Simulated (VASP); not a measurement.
Wanted: the native input for a VASP 6.6.1 run.

```yaml
Task: relaxation of the atoms
Functional: PBE
Dispersion: D3(BJ)
Potentials_or_basis: VASP PAW PBE potentials, release 64 (P)
Cutoff: 520 eV
k_mesh: 5 × 6 × 1
Occupations: gaussian, width 0.1 eV
Spin: no spin polarisation
Dipole_correction: yes
Atoms_held_fixed_from_0: "[0, 1, 2, 3, 4, 5]"
Further_INCAR_settings: ALGO = Normal; EDIFF = 1e-06; IBRION = 2; EDIFFG = -0.03; NSW = 90
```

The structure of P lies in POSCAR:

```
P
1.0
    6.6450485170      0.0000000000      0.0000000000
   -1.6612621293      5.0957603402      0.0000000000
    0.0000000000      0.0000000000     22.6510755558
P
12
Selective dynamics
Direct
    0.4468098303      0.7872393211      0.3752581187  F F F
    0.9468098303      0.7872393211      0.3752581187  F F F
    0.1968098303      0.7872393211      0.4407831755  F F F
    0.6968098303      0.7872393211      0.4407831755  F F F
    0.3031901697      0.2127606789      0.4672374716  F F F
    0.8031901697      0.2127606789      0.4672374716  F F F
    0.0531901697      0.2127606789      0.5327625284  T T T
    0.5531901697      0.2127606789      0.5327625284  T T T
    0.4468098303      0.7872393211      0.5592168245  T T T
    0.9468098303      0.7872393211      0.5592168245  T T T
    0.1968098303      0.7872393211      0.6247418813  T T T
    0.6968098303      0.7872393211      0.6247418813  T T T
```

These files were run (other wordings do the same):

INCAR

```
SYSTEM = P
PREC = Accurate
ENCUT = 520
EDIFF = 1E-6
ISMEAR = 0
SIGMA = 0.1
LREAL = .FALSE.
LASPH = .TRUE.
NELM = 80
ALGO = Normal
ISIF = 2
LWAVE = .FALSE.
LCHARG = .FALSE.
LDIPOL = .TRUE.
IDIPOL = 3
DIPOL = 0.5 0.5 0.500
GGA = PE
IVDW = 12
IBRION = 2
NSW = 90
EDIFFG = -0.03
KPAR = 4
```

KPOINTS

```
regular mesh
0
G
  5 6 1
  0 0 0
```

Potentials or basis: VASP PAW PBE potentials, release 64 (P).

The run is started by

```console
$ cat potpaw_PBE.64/P/POTCAR > POTCAR
$ mpirun -np 4 vasp_std > vasp.out
```

Results of the run:

```
Energy gained by relaxing  : 16.3 meV/atom
Ionic steps                : 33
Band gap on the k mesh     : zero (bands 30 and 31 overlap by 0.28 eV)
Dispersion energy per atom : -0.265 eV
```

Run time: 29 min on 4 MPI ranks on AMD EPYC 9R45 96-Core Processor (Zen 5), on a shared host, peak memory 0.97 GiB a rank.
